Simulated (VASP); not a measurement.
# CoO (P3m1) in VASP: settings compared

Aim: see how the results for CoO move with the level of theory and the settings. Levels: PBEsol, PBE. Tasks: single point.

Everything below comes from runs of VASP 6.6.1. Logs are shortened: lines on timing, memory, paths and dates and some standing lists are left out, and cuts for length are marked.

### Step 1. The cell of the first run

The typed cell holds 4 atoms: a = 3.198 Å, b = 3.198 Å, c = 5.229 Å, α = 90.00°, β = 90.00°, γ = 120.00°.

### Step 2. Single point, PBEsol, collinear spin, ferromagnetic start

INCAR reads:

```
SYSTEM = CoO
PREC = Accurate
ENCUT = 520
EDIFF = 1E-7
ISMEAR = -1
SIGMA = 0.05
LREAL = .FALSE.
LASPH = .TRUE.
NELM = 150
ALGO = Normal
ISIF = 2
LWAVE = .FALSE.
LCHARG = .FALSE.
ISPIN = 2
MAGMOM = 3.5 3.5 0 0
LORBIT = 11
LMAXMIX = 4
GGA = PS
NBANDS = 27
```

KPOINTS reads:

```
Automatic mesh
0
G
  10 10 5
  0 0 0
```

POSCAR reads:

```
CoO
1.0
    3.1976457435      0.0000000000      0.0000000000
   -1.5988228718      2.7692424462      0.0000000000
    0.0000000000      0.0000000000      5.2287097100
Co O
2 2
Direct
    0.3333333333      0.6666666667      0.5033624100
    0.0000000000      0.0000000000      0.0034741400
    0.3333333333      0.6666666667      0.8715556000
    0.0000000000      0.0000000000      0.3716088500
```

Potentials or basis: VASP PAW PBE potentials, release 64 (Co, O).

Command:

```console
> cat potpaw_PBE.64/Co/POTCAR potpaw_PBE.64/O/POTCAR > POTCAR
> mpirun -np 1 vasp_std > vasp.out
```

OUTCAR:

```text
SYSTEM = CoO
   PREC = Accurate
   ENCUT = 520
   EDIFF = 1E-7
   ISMEAR = -1
   LREAL = .FALSE.
   LASPH = .TRUE.
   NELM = 150
   ISIF = 2
   ISPIN = 2
   LORBIT = 11
   GGA = PS

 ion  position               nearest neighbor table
   1  0.333  0.667  0.503-   3 1.93   4 1.97   4 1.97   4 1.97
   2  0.000  0.000  0.003-   4 1.92   3 1.97   3 1.97   3 1.97
   3  0.333  0.667  0.872-   1 1.93   2 1.97   2 1.97   2 1.97
   4  0.000  0.000  0.372-   2 1.92   1 1.97   1 1.97   1 1.97

  LATTYP: Found a hexagonal cell.
 ALAT       =     3.1976457435
 C/A-ratio  =     1.6351747909

  Lattice vectors:

 A1 = (   3.1976457435,   0.0000000000,   0.0000000000)
 A2 = (  -1.5988228718,   2.7692424462,   0.0000000000)
 A3 = (   0.0000000000,   0.0000000000,   5.2287097100)

Analysis of symmetry for initial positions (statically):
=====================================================================
 Subroutine PRICEL returns:
 Original cell was already a primitive cell.

 Routine SETGRP: Setting up the symmetry group for a
 hexagonal supercell.

 Subroutine GETGRP returns: Found  6 space group operations
 (whereof  6 operations were pure point group operations)
 out of a pool of 24 trial point group operations.

The static configuration has the point symmetry C_3v.

Analysis of symmetry for dynamics (positions and initial velocities):
=====================================================================
 Subroutine PRICEL returns:
 Original cell was already a primitive cell.

 Routine SETGRP: Setting up the symmetry group for a
 hexagonal supercell.

 Subroutine GETGRP returns: Found  6 space group operations
 (whereof  6 operations were pure point group operations)
 out of a pool of 24 trial point group operations.

The dynamic configuration has the point symmetry C_3v.

Analysis of structural, dynamic, and magnetic symmetry:
=====================================================================
 Subroutine PRICEL returns:
 Original cell was already a primitive cell.

 Routine SETGRP: Setting up the symmetry group for a
 hexagonal supercell.

 Subroutine GETGRP returns: Found  6 space group operations
 (whereof  6 operations were pure point group operations)
 out of a pool of 24 trial point group operations.

The overall configuration has the point symmetry C_3v.

 Subroutine INISYM returns: Found  6 space group operations
 (whereof  6 operations are pure point group operations),
 and found     1 'primitive' translations

[... 120 lines left out ...]
  Fermi-wavevector in a.u.,A,eV,Ry     =   1.416620  2.677023 27.304329  2.006812
  Thomas-Fermi vector in A             =   2.537935
   LORBIT       =     11    0 simple, 1 ext, 2 COOP (PROOUT), +10 PAW based schemes
   GGA     = PS    functional components
   LHFCALC =     F    Hartree Fock is set to
   AEXX    =    0.0000 exact exchange contribution
   IVDW    =     0    specifies the selected vdW correction
   LEPSILON=     F    determine dielectric tensor
   LRPA    =     F    only Hartree local field effects (RPA)
 spin polarized calculation
  energy-cutoff  :      520.00
  volume of cell :       46.30
 maximum number of plane-waves:      1269
   NGX = 11   NGY = 11   NGZ = 19

 number of electron      30.0000009 magnetization       5.7847031

 Free energy of the ion-electron system (eV)
  ---------------------------------------------------
  ext. energy  EPLUGINS =         0.00000000
  ---------------------------------------------------
  free energy    TOTEN  =       -28.28190104 eV

  energy without entropy =      -28.24495208  energy(sigma->0) =      -28.26342656

 E-fermi :   5.7960     XC(G=0): -11.4001

 val. band max:        5.7937912081   @ k =   0.5000   0.0000   0.4000
 cond. band min:       5.8104101497   @ k =   0.4000   0.2000   0.0000
 fundamental gap:      0.0166189416
 Fermi energy:         5.7959921005

 spin component 1

 k-point     1 :       0.0000    0.0000    0.0000
  band No.  band energies     occupation
      1     -14.1295      1.00000
      2     -13.4876      1.00000
      3      -1.2641      1.00000
      4      -0.4435      1.00000
      5      -0.2597      1.00000
      6      -0.2597      1.00000
[... 709 lines left out ...]
     26      19.6599      0.00000
     27      21.0677      0.00000

 [... further k-points ...]

 spin component 2

 k-point     1 :       0.0000    0.0000    0.0000
  band No.  band energies     occupation
      1     -13.5549      1.00000
      2     -12.8777      1.00000
      3      -0.7270      1.00000
      4       0.8219      1.00000
      5       0.9706      1.00000
      6       0.9706      1.00000
[... 709 lines left out ...]
     26      20.3032      0.00000
     27      21.8368      0.00000

 [... further k-points ...]
[... 5 lines left out ...]
  --------------------------------------------------------------------------------------
  -------------------------------------------------------------------------------------
  Total       -2.5185201     -2.5185201     -1.4989836      0.0000000     -0.0000000      0.0000000
  in kB      -87.1505521    -87.1505521    -51.8706408      0.0000000     -0.0000000      0.0000000
  external PRESSURE =     -75.3905817 kB  Pullay stress =       0.0000000 kB

 VOLUME and BASIS-vectors are now :
 -----------------------------------------------------------------------------
  energy-cutoff  :      520.00
  volume of cell :       46.30
      direct lattice vectors                 reciprocal lattice vectors
     3.197645743  0.000000000  0.000000000     0.312730077  0.180554794  0.000000000
    -1.598822872  2.769242446  0.000000000     0.000000000  0.361109588  0.000000000
     0.000000000  0.000000000  5.228709710     0.000000000  0.000000000  0.191251773

 POSITION                                       TOTAL-FORCE (eV/Angst)
 -----------------------------------------------------------------------------------
     -0.00000      1.84616      2.63194         0.000000     -0.000000     -0.258458
      0.00000      0.00000      0.01817         0.000000     -0.000000     -0.263970
     -0.00000      1.84616      4.55711        -0.000000      0.000000      0.261395
      0.00000      0.00000      1.94303        -0.000000     -0.000000      0.261034
 -----------------------------------------------------------------------------------
    total drift:                               -0.000000     -0.000001     -0.000811

  FREE ENERGIE OF THE ION-ELECTRON SYSTEM (eV)
  ---------------------------------------------------
  free  energy   TOTEN  =       -28.2819010368 eV

  energy  without entropy=      -28.2449520770  energy(sigma->0) =      -28.26342656

 total charge

# of ion       s       p       d       tot
------------------------------------------
    1        0.349   0.440   7.187   7.976
    2        0.349   0.440   7.187   7.976
    3        1.546   3.418   0.000   4.964
    4        1.546   3.418   0.000   4.964
--------------------------------------------------
tot          3.791   7.716  14.374  25.881

 magnetization (x)

# of ion       s       p       d       tot
------------------------------------------
    1        0.015   0.056   2.399   2.471
    2        0.015   0.056   2.399   2.471
    3        0.022   0.298   0.000   0.320
    4        0.022   0.298   0.000   0.319
--------------------------------------------------
tot          0.074   0.708   4.798   5.580
```

stdout:

```text
POSCAR found type information on POSCAR CoO
 POSCAR found :  2 types and       4 ions
 scaLAPACK will be used
 -----------------------------------------------------------------------------
|                                                                             |
|                                                                             |
|     You enforced a specific xc type in the INCAR file but a different       |
|     I HOPE YOU KNOW WHAT YOU ARE DOING!                                     |
|                                                                             |
 -----------------------------------------------------------------------------

 LDA part: xc-table for (Slater+PW92), standard interpolation
 POSCAR, INCAR and KPOINTS ok, starting setup
 FFT: planning ... GRIDC
 FFT: planning ... GRID_SOFT
 FFT: planning ... GRID
 WAVECAR not read
 entering main loop
```

Run time: 59 s. Hardware: 1 thread of Intel Xeon 6975P-C (Granite Rapids), shared host; peak memory 0.24 GiB.

Results:

```yaml
Free_energy: -28.2819 eV
Pressure: -7.5 GPa
Largest_force: 0.264 eV/Å
Net_moment: 5.78 μB per cell
Site_moments: Co +2.47; O +0.32 μB
Valence_electrons_inside_the_program's_atomic_spheres: Co 7.98; O 4.96
```

Forces in eV/Å, atoms in the order of the input:
```
Co   0.000  0.000 -0.258
Co   0.000  0.000 -0.264
O    0.000  0.000  0.261
O    0.000  0.000  0.261
```

Levels at points of the mesh, in eV from the Fermi level:
Spin up:
| k point | band 15 | band 16 | band 17 | band 18 | band 19 | band 20 | band 21 | band 22 |
| --- | --- | --- | --- | --- | --- | --- | --- | --- |
| (0.00, 0.00, 0.00) | -0.66 | -0.05 | 0.21 | 0.23 | 0.23 | 5.32 | 6.96 | 13.46 |
| (0.50, 0.00, 0.00) | -1.92 | -1.72 | -0.64 | -0.53 | 5.55 | 5.91 | 7.06 | 9.16 |
Spin down:
| k point | band 10 | band 11 | band 12 | band 13 | band 14 | band 15 |
| --- | --- | --- | --- | --- | --- | --- |
| (0.00, 0.00, 0.00) | -0.75 | -0.15 | -0.15 | 0.12 | 0.59 | 1.53 |
| (0.50, 0.00, 0.00) | -0.67 | -0.22 | -0.07 | 0.08 | 0.15 | 0.69 |

Caveat: the cell stands under tension; the PAW data sets were made with another functional, which shifts forces and pressure a little; semilocal functionals often make such compounds metallic where correlation or magnetic order opens a gap, which also shifts bond lengths. With open d or f shells a metallic result of PBEsol can be an artefact of self-interaction; +U or a hybrid may open a gap.

### Step 3. Single point, PBE, collinear spin, ferromagnetic start

INCAR reads:

```
PREC     = Accurate       # precision mode
ENCUT    = 700            # plane-wave cutoff, eV
EDIFF    = 1E-6           # SCF threshold, eV
ISMEAR   = -1             # smearing method
SIGMA    = 0.05           # smearing width, eV
LREAL    = False          # projectors in reciprocal space
LASPH    = True           # aspherical terms in the spheres
NELM     = 200            # most SCF steps
ALGO     = Normal         # electronic algorithm
ISIF     = 2              # what is computed and relaxed
LWAVE    = False          # write WAVECAR
LCHARG   = True           # write CHGCAR
ISPIN    = 2              # spin polarisation
MAGMOM   = 3 3 0 0        # initial moments
LORBIT   = 11             # projections on sites
NUPDOWN  = 6.0            # fixed moment
LMAXMIX  = 4              # l up to which the mixer works
GGA      = PE             # functional
LELF     = True           # ELF
LVHAR    = True         
NBANDS   = 35             # bands
GGA_COMPAT= False
```

KPOINTS reads:

```
regular mesh
0
Gamma
  8 8 5
```

POSCAR is that of step 2.

Potentials or basis: VASP PAW PBE potentials, release 64 (Co_sv, O).

Command:

```console
> cat potpaw_PBE.64/Co_sv/POTCAR potpaw_PBE.64/O/POTCAR > POTCAR
> mpirun -np 1 vasp_std > vasp.out
```

It took 4.2 min on 1 thread of Intel Xeon Platinum 8259CL at 2.50GHz (Skylake/Cascade Lake), shared host; peak memory 0.3 GiB.

The run converged. Its results:

```
Free energy                                           : -26.7935 eV
Pressure                                              : 1.6 GPa
Largest force                                         : 0.295 eV/Å
Net moment                                            : 6.00 μB per cell
Site moments                                          : Co +2.48; O +0.32 μB
Valence electrons inside the program's atomic spheres : Co 14.93; O 5.00
```

Forces on the atoms (eV/Å):
```
Co   0.000  0.000 -0.287
Co   0.000  0.000 -0.295
O    0.000  0.000  0.291
O    0.000  0.000  0.290
```

Stress tensor (GPa, compression positive):
```
0.63 0.00 0.00
0.00 0.63 0.00
0.00 0.00 3.60
```

Caveat: the total moment is fixed, so each spin has its own Fermi level and the state may be an excited one.

### Step 4. Single point, PBEsol, collinear spin, ferromagnetic start

INCAR reads:

```
SYSTEM = CoO
ALGO     = Normal         ! electronic algorithm
EDIFF    = 1E-6           ! SCF threshold, eV
ENCUT    = 700            ! plane-wave cutoff, eV
GGA      = PS             ! functional
GGA_COMPAT= .FALSE.      
ISIF     = 2              ! what is computed and relaxed
ISMEAR   = -1             ! smearing method
ISPIN    = 2              ! spin polarisation
LASPH    = .TRUE.         ! aspherical terms in the spheres
LCHARG   = .FALSE.        ! write CHGCAR
LMAXMIX  = 4              ! l up to which the mixer works
LORBIT   = 11             ! projections on sites
LREAL    = .FALSE.        ! projectors in reciprocal space
LWAVE    = .FALSE.        ! write WAVECAR
MAGMOM   = 1.5 1.5 0 0    ! initial moments
NBANDS   = 35             ! bands
NELM     = 200            ! most SCF steps
NUPDOWN  = 3.0            ! fixed moment
PREC     = Accurate       ! precision mode
SIGMA    = 0.05           ! smearing width, eV
```

KPOINTS reads:

```
k-points
0
G
  8 8 5
  0 0 0
```

POSCAR is that of step 3.

Command:

```console
> cat potpaw_PBE.64/Co_sv/POTCAR potpaw_PBE.64/O/POTCAR > POTCAR
> mpirun -np 1 vasp_std > vasp.out
```

Run time: 3.5 min. Hardware: 1 thread of Intel Xeon Platinum 8259CL at 2.50GHz (Skylake/Cascade Lake), shared host; peak memory 0.3 GiB.

The run converged. Its results:

- Free energy: -28.0876 eV
- Pressure: -19.0 GPa
- Largest force: 0.144 eV/Å
- Net moment: 3.00 μB per cell
- Site moments: Co +1.34; O +0.10 μB
- Valence electrons inside the program's atomic spheres: Co 14.97; O 4.92

Forces on the atoms (eV/Å):
```
Co   0.000  0.000 -0.139
Co   0.000  0.000 -0.144
O    0.000  0.000  0.142
O    0.000  0.000  0.142
```

Stress tensor (GPa, compression positive):
```
-21.55   0.00   0.00
  0.00 -21.55   0.00
  0.00   0.00 -13.84
```

Caveat: the stress differs along the axes, from -22 to -14 GPa; the PAW data sets were made with another functional, which shifts forces and pressure a little; the total moment is fixed, so each spin has its own Fermi level and the state may be an excited one.

### Step 5. The runs side by side

```csv
level,potentials or basis,fixed moment (μB),k mesh,cutoff (eV),pressure (GPa),moment (μB),largest force (eV/Å)
PBEsol,"VASP PAW PBE potentials, release 64 (Co, O)",-,10 × 10 × 5,520,-7.5,5.78,0.26
PBE,"VASP PAW PBE potentials, release 64 (Co_sv, O)",6.0,8 × 8 × 5,700,1.6,6.00,0.29
PBEsol,"VASP PAW PBE potentials, release 64 (Co_sv, O)",3.0,8 × 8 × 5,700,-19.0,3.00,0.14
```

Alike in all rows: task single point; spin collinear, ferromagnetic start; cell as given; smearing fermi-dirac 0.05 eV.

Caveats: the PAW data sets were made with another functional, which shifts forces and pressure a little (at least some runs); the total moment is fixed, so each spin has its own Fermi level and the state may be an excited one (at least some runs); the cell stands under tension (at least some runs); semilocal functionals often make such compounds metallic where correlation or magnetic order opens a gap, which also shifts bond lengths (at least some runs); the stress differs along the axes, from -22 to -14 GPa (at least some runs).

Absolute energies hang on the potentials; compare differences alone.
